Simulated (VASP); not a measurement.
# BeS (F-43m) in VASP: settings compared

BeS is run at these levels: PBE, r2SCAN; tasks: single point.

All numbers are computed with VASP 6.6.1; they aren't measurements. Logs are shortened: lines on timing, memory, paths and dates and some standing lists are left out, and cuts for length are marked.

**1. The cell of the first run**

Symmetry: F-43m, No. 216, cubic system. Conventional cell: a = 4.663 Å, b = 4.663 Å, c = 4.663 Å, α = 90.00°, β = 90.00°, γ = 90.00°. Within 2.7 Å of Be (site symmetry -43m) lie 4 S at 2.02 Å. S (site symmetry -43m) has 4 Be at 2.02 Å within 2.7 Å.

**2. Single point, PBE (strain -4.2%)**

Input file INCAR:

```
PREC = Accurate
ENCUT = 520
EDIFF = 1E-6
ISMEAR = -1
SIGMA = 0.02
LREAL = F
LASPH = T
NELM = 100
ALGO = Normal
ISIF = 2
LWAVE = F
LCHARG = F
GGA = PE
NBANDS = 11
```

Input file KPOINTS:

```
regular mesh
0
Gamma
  10 10 10
```

Input file POSCAR:

```
BeS
1.0
    0.0000000000      2.3315788965      2.3315788965
    2.3315788965      0.0000000000      2.3315788965
    2.3315788965      2.3315788965      0.0000000000
Be S
1 1
Direct
    0.0000000000      0.0000000000      0.0000000000
    0.2500000000      0.2500000000      0.2500000000
```

Potentials or basis: VASP PAW PBE potentials, release 64 (Be, S).

The run is started by

```bash
cat potpaw_PBE.64/Be/POTCAR potpaw_PBE.64/S/POTCAR > POTCAR
mpirun -np 1 vasp_std > vasp.out
```

OUTCAR:

```text
PREC = Accurate
   ENCUT = 520
   EDIFF = 1E-6
   ISMEAR = -1
   LREAL = F
   LASPH = T
   NELM = 100
   ISIF = 2
   GGA = PE

 ion  position               nearest neighbor table
   1  0.000  0.000  0.000-   2 2.02   2 2.02   2 2.02   2 2.02
   2  0.250  0.250  0.250-   1 2.02   1 2.02   1 2.02   1 2.02

  LATTYP: Found a face centered cubic cell.
 ALAT       =     4.6631577930

  Lattice vectors:

 A1 = (   0.0000000000,   2.3315788965,   2.3315788965)
 A2 = (   2.3315788965,   0.0000000000,   2.3315788965)
 A3 = (   2.3315788965,   2.3315788965,   0.0000000000)

Analysis of symmetry for initial positions (statically):
=====================================================================
 Subroutine PRICEL returns:
 Original cell was already a primitive cell.

 Routine SETGRP: Setting up the symmetry group for a
 face centered cubic supercell.

 Subroutine GETGRP returns: Found 24 space group operations
 (whereof 24 operations were pure point group operations)
 out of a pool of 48 trial point group operations.

The static configuration has the point symmetry T_d .

Analysis of symmetry for dynamics (positions and initial velocities):
=====================================================================
 Subroutine PRICEL returns:
 Original cell was already a primitive cell.

 Routine SETGRP: Setting up the symmetry group for a
 face centered cubic supercell.

 Subroutine GETGRP returns: Found 24 space group operations
 (whereof 24 operations were pure point group operations)
 out of a pool of 48 trial point group operations.

The dynamic configuration has the point symmetry T_d .

 Subroutine INISYM returns: Found 24 space group operations
 (whereof 24 operations are pure point group operations),
 and found     1 'primitive' translations

----------------------------------------------------------------------------------------

                                     Primitive cell

  volume of cell :      25.3501

  direct lattice vectors                    reciprocal lattice vectors
     0.000000000  2.331578896  2.331578896    -0.214446957  0.214446957  0.214446957
     2.331578896  0.000000000  2.331578896     0.214446957 -0.214446957  0.214446957
     2.331578896  2.331578896  0.000000000     0.214446957  0.214446957 -0.214446957

  length of vectors
     3.297350497  3.297350497  3.297350497     0.371433026  0.371433026  0.371433026

  position of ions in fractional coordinates (direct lattice)
     0.000000000  0.000000000  0.000000000
     0.250000000  0.250000000  0.250000000

  ion indices of the primitive-cell ions
   primitive index   ion index
                 1           1
                 2           2

----------------------------------------------------------------------------------------

 KPOINTS: regular mesh

Automatic generation of k-mesh.
 Grid dimensions read from file:
 generate k-points for:   10   10   10

 Generating k-lattice:

  Cartesian coordinates                     Fractional coordinates (reciprocal lattice)
    -0.021444696  0.021444696  0.021444696     0.100000000  0.000000000  0.000000000
     0.021444696 -0.021444696  0.021444696     0.000000000  0.100000000  0.000000000
     0.021444696  0.021444696 -0.021444696     0.000000000  0.000000000  0.100000000

  Length of vectors
     0.037143303  0.037143303  0.037143303

  Shift w.r.t. Gamma in fractional coordinates (k-lattice)
     0.000000000  0.000000000  0.000000000

 Subroutine IBZKPT returns following result:
 ===========================================

 Found     47 irreducible k-points:

 Following reciprocal coordinates:
            Coordinates               Weight
  0.000000  0.000000  0.000000      1.000000
  0.100000  0.000000  0.000000      8.000000
  0.200000  0.000000  0.000000      8.000000
  0.300000  0.000000  0.000000      8.000000
  0.400000  0.000000  0.000000      8.000000
  0.500000  0.000000  0.000000      4.000000
[... 16 lines left out ...]
  0.300000  0.300000  0.000000      6.000000
  0.400000  0.300000  0.000000     24.000000
 [... further k-points ...]
   k-points           NKPTS =     47   k-points in BZ     NKDIM =     47   number of bands    NBANDS=     11
   number of dos      NEDOS =    301   number of ions     NIONS =      2
   total plane-waves  NPLWV =  21952
   dimension x,y,z NGX =    28 NGY =   28 NGZ =   28
   dimension x,y,z NGXF=    56 NGYF=   56 NGZF=   56
   ions per type =               1   1
   NGX,Y,Z   is equivalent  to a cutoff of  14.12, 14.12, 14.12 a.u.
   NGXF,Y,Z  is equivalent  to a cutoff of  28.23, 28.23, 28.23 a.u.
 SYSTEM =  unknown system
   PREC   = accura    normal or accurate (medium, high low for compatibility)
   ISTART =      0    job   : 0-new  1-cont  2-samecut
   ICHARG =      2    charge: 1-file 2-atom 10-const
   ISPIN  =      1    spin polarized calculation?
   LNONCOLLINEAR =      F non collinear calculations
   LSORBIT =      F    spin-orbit coupling
   LASPH  =      T    aspherical Exc in radial PAW
   ENCUT  =  520.0 eV  38.22 Ry    6.18 a.u.   6.13  6.13  6.13*2*pi/ulx,y,z
   NELM   =    100;   NELMIN=  2; NELMDL= -5     # of ELM steps
   EDIFF  = 0.1E-05   stopping-criterion for ELM
   LREAL  =      F    real-space projection
   EDIFFG = 0.1E-04   stopping-criterion for IOM
   NSW    =      0    number of steps for IOM
   IBRION =     -1    ionic relax: 0-MD 1-quasi-New 2-CG
   NFREE  =      0    steps in history (QN), initial steepest desc. (CG)
   ISIF   =      2    stress and relaxation
   ISYM   =      2    0-nonsym 1-usesym 2-fastsym
   POTIM  = 0.5000    time-step for ionic-motion
   TEBEG  =    0.0;   TEEND  =   0.0 temperature during run
   PSTRESS=    0.0 pullay stress
   NELECT =       8.0000    total number of electrons
   NUPDOWN=      -1.0000    fix difference up-down
   EMIN   =  10.00;   EMAX   =-10.00  energy-range for DOS
   EFERMI =   0.00;   METHOD = LEGACY
   ISMEAR =    -1;   SIGMA  =   0.02  broadening in eV -4-tet -1-fermi 0-gaus
   EFERMI_NEDOS =   21; number of points for ismear=-14 and -15
   IALGO  =     38    algorithm
   IMIX   =      4    mixing-type and parameters
     AMIX     =   0.40;   BMIX     =  1.00
     AMIX_MAG =   1.60;   BMIX_MAG =  1.00
  volume/ion in A,a.u.               =      12.68        85.54
  Fermi-wavevector in a.u.,A,eV,Ry     =   1.114580  2.106251 16.902373  1.242289
  Thomas-Fermi vector in A             =   2.251177
   LORBIT       =      0    0 simple, 1 ext, 2 COOP (PROOUT), +10 PAW based schemes
   GGA     = PE    functional components
   LHFCALC =     F    Hartree Fock is set to
   AEXX    =    0.0000 exact exchange contribution
   IVDW    =     0    specifies the selected vdW correction
   LEPSILON=     F    determine dielectric tensor
   LRPA    =     F    only Hartree local field effects (RPA)
 non-spin polarized calculation
  energy-cutoff  :      520.00
  volume of cell :       25.35
 maximum number of plane-waves:       701
 NGX is ok and might be reduce to    28

 number of electron       7.9999999 magnetization

 Free energy of the ion-electron system (eV)
  ---------------------------------------------------
  ext. energy  EPLUGINS =         0.00000000
  ---------------------------------------------------
  free energy    TOTEN  =        -9.84913584 eV

  energy without entropy =       -9.84913584  energy(sigma->0) =       -9.84913584

 E-fermi :   5.8445     XC(G=0): -10.2270

 val. band max:        5.4730177298   @ k =   0.0000   0.0000   0.0000
 cond. band min:       8.2855072606   @ k =   0.5000   0.5000   0.0000
 fundamental gap:      2.8124895308
 Fermi energy:         5.8444867588

 k-point     1 :       0.0000    0.0000    0.0000
  band No.  band energies     occupation
      1      -9.0733      2.00000
      2       5.4730      2.00000
      3       5.4730      2.00000
      4       5.4730      2.00000
      5      11.0606      0.00000
      6      11.0606      0.00000
      7      11.0606      0.00000
      8      12.4048      0.00000
      9      18.5075      0.00000
     10      18.5075      0.00000
     11      21.2660      0.00000

 k-point     2 :       0.1000    0.0000    0.0000
  band No.  band energies     occupation
      1      -8.9405      2.00000
      2       4.5461      2.00000
      3       5.3112      2.00000
      4       5.3112      2.00000
      5      11.2276      0.00000
      6      11.3419      0.00000
      7      11.3419      0.00000
      8      13.1835      0.00000
      9      17.9474      0.00000
     10      17.9474      0.00000
     11      20.9401      0.00000

 k-point     3 :       0.2000    0.0000    0.0000
  band No.  band energies     occupation
      1      -8.5584      2.00000
      2       2.7047      2.00000
      3       4.9519      2.00000
      4       4.9519      2.00000
      5      11.3364      0.00000
      6      11.8893      0.00000
      7      11.8893      0.00000
      8      14.8731      0.00000
      9      17.4153      0.00000
     10      17.4153      0.00000
     11      20.4620      0.00000

 k-point     4 :       0.3000    0.0000    0.0000
  band No.  band energies     occupation
      1      -7.9894      2.00000
      2       0.8567      2.00000
      3       4.5933      2.00000
      4       4.5933      2.00000
      5      11.3713      0.00000
      6      12.1388      0.00000
      7      12.1388      0.00000
      8      16.3336      0.00000
      9      17.9530      0.00000
     10      17.9530      0.00000
     11      20.4427      0.00000
[... 239 lines left out ...]
 k-point    22 :      -0.2000    0.2000    0.0000
  band No.  band energies     occupation
      1      -7.7973      2.00000
      2       1.2702      2.00000
      3       2.7376      2.00000
      4       4.6643      2.00000
      5      11.8944      0.00000
      6      12.6459      0.00000
      7      13.2159      0.00000
      8      14.9247      0.00000
      9      16.1228      0.00000
     10      20.8400      0.00000
     11      21.8185      0.00000

 k-point    23 :       0.3000    0.3000    0.0000
  band No.  band energies     occupation
      1      -7.6284      2.00000
      2       1.7181      2.00000
      3       3.1580      2.00000
      4       3.1580      2.00000
      5       9.3995      0.00000
      6      11.3755      0.00000
      7      15.6489      0.00000
      8      15.6489      0.00000
      9      19.0334      0.00000
     10      20.4951      0.00000
     11      24.1173      0.00000

 k-point    24 :       0.4000    0.3000    0.0000
  band No.  band energies     occupation
      1      -7.1660      2.00000
      2       0.8448      2.00000
      3       2.6107      2.00000
      4       2.9068      2.00000
      5       9.3691      0.00000
      6      11.2466      0.00000
      7      16.2723      0.00000
      8      16.2766      0.00000
      9      20.6416      0.00000
     10      21.3205      0.00000
     11      23.4407      0.00000

 [... further k-points ...]

------------------------ aborting loop because EDIFF is reached ----------------------------------------

  FORCE on cell =-STRESS in cart. coord.  units (eV):
  Direction    XX          YY          ZZ          XY          YZ          ZX
  --------------------------------------------------------------------------------------
  -------------------------------------------------------------------------------------
  Total        2.5327549      2.5327549      2.5327549      0.0000000      0.0000000      0.0000000
  in kB      160.0749629    160.0749629    160.0749629      0.0000000      0.0000000      0.0000000
  external PRESSURE =     160.0749629 kB  Pullay stress =       0.0000000 kB

 VOLUME and BASIS-vectors are now :
 -----------------------------------------------------------------------------
  energy-cutoff  :      520.00
  volume of cell :       25.35
      direct lattice vectors                 reciprocal lattice vectors
     0.000000000  2.331578896  2.331578896    -0.214446957  0.214446957  0.214446957
     2.331578896  0.000000000  2.331578896     0.214446957 -0.214446957  0.214446957
     2.331578896  2.331578896  0.000000000     0.214446957  0.214446957 -0.214446957

 POSITION                                       TOTAL-FORCE (eV/Angst)
 -----------------------------------------------------------------------------------
      0.00000      0.00000      0.00000         0.000000      0.000000      0.000000
      1.16579      1.16579      1.16579        -0.000000     -0.000000     -0.000000
 -----------------------------------------------------------------------------------
    total drift:                               -0.000000     -0.000000     -0.000000

  FREE ENERGIE OF THE ION-ELECTRON SYSTEM (eV)
  ---------------------------------------------------
  free  energy   TOTEN  =        -9.8491358449 eV

  energy  without entropy=       -9.8491358449  energy(sigma->0) =       -9.84913584
```

It took 21 s on 1 thread of Intel Xeon Platinum 8488C (Sapphire Rapids), shared host; peak memory 0.15 GiB.

Results:

```yaml
Free_energy: -9.8491 eV
Pressure: 16.0 GPa
Band_gap_on_the_k_mesh: 2.81 eV (least direct gap 5.59 eV)
```

Caveat: the cell differs from its parent crystal (strain -4.2%); the cell stands under pressure. A k mesh can miss the band edges.

**3. Single point, r2SCAN (strain -4.2%)**

POSCAR is that of step 2.

Input file INCAR.step1:

```
ALGO = Normal ; EDIFF = 1E-4
ENCUT = 520 ; GGA = PE
ISMEAR = 0 ; LASPH = T
LCHARG = F ; LREAL = F
LWAVE = T ; NBANDS = 11
NELM = 80 ; PREC = Accurate
SIGMA = 0.01
```

Input file INCAR.step2:

```
ALGO = Normal ; EDIFF = 1E-6
ENCUT = 520 ; ISIF = 2
ISMEAR = 0 ; ISTART = 1
LASPH = T ; LCHARG = T
LELF = T ; LMIXTAU = T
LREAL = F ; LVHAR = T
LWAVE = F ; METAGGA = R2SCAN
NBANDS = 11 ; NELM = 80
PREC = Accurate ; SIGMA = 0.01
```

Input file KPOINTS:

```
k-points
0
Gamma
  10 10 10
```

Potentials or basis: VASP PAW PBE potentials, release 64 (Be, S).

The run is started by

```bash
cat potpaw_PBE.64/Be/POTCAR potpaw_PBE.64/S/POTCAR > POTCAR
cp INCAR.step1 INCAR
mpirun -np 1 vasp_std > vasp.out
cp INCAR.step2 INCAR
mpirun -np 1 vasp_std > vasp.out
```

Wall time 87 s (1 thread of Intel Xeon Platinum 8488C (Sapphire Rapids), shared host); peak memory 0.16 GiB.

Results (log left out):

- Free energy: -14.6212 eV
- Pressure: 16.3 GPa
- Band gap on the k mesh: 3.27 eV (least direct gap 6.15 eV)

Levels at points of the mesh, in eV from the valence-band top:
```csv
k point,band 1,band 2,band 3,band 4,band 5,band 6,band 7,band 8
"(0.00, 0.00, 0.00)",-15.18,0.00,0.00,0.00,6.15,6.15,6.15,7.80
"(0.50, 0.00, 0.00)",-13.15,-6.80,-1.24,-1.24,6.52,7.05,7.05,12.63
"(0.50, 0.50, 0.00)",-12.45,-5.86,-3.17,-3.17,3.27,5.23,14.82,14.82
```

Caveat: the cell differs from its parent crystal (strain -4.2%); the cell stands under pressure; the PAW data sets were made with another functional, which shifts forces and pressure a little. A k mesh can miss the band edges.
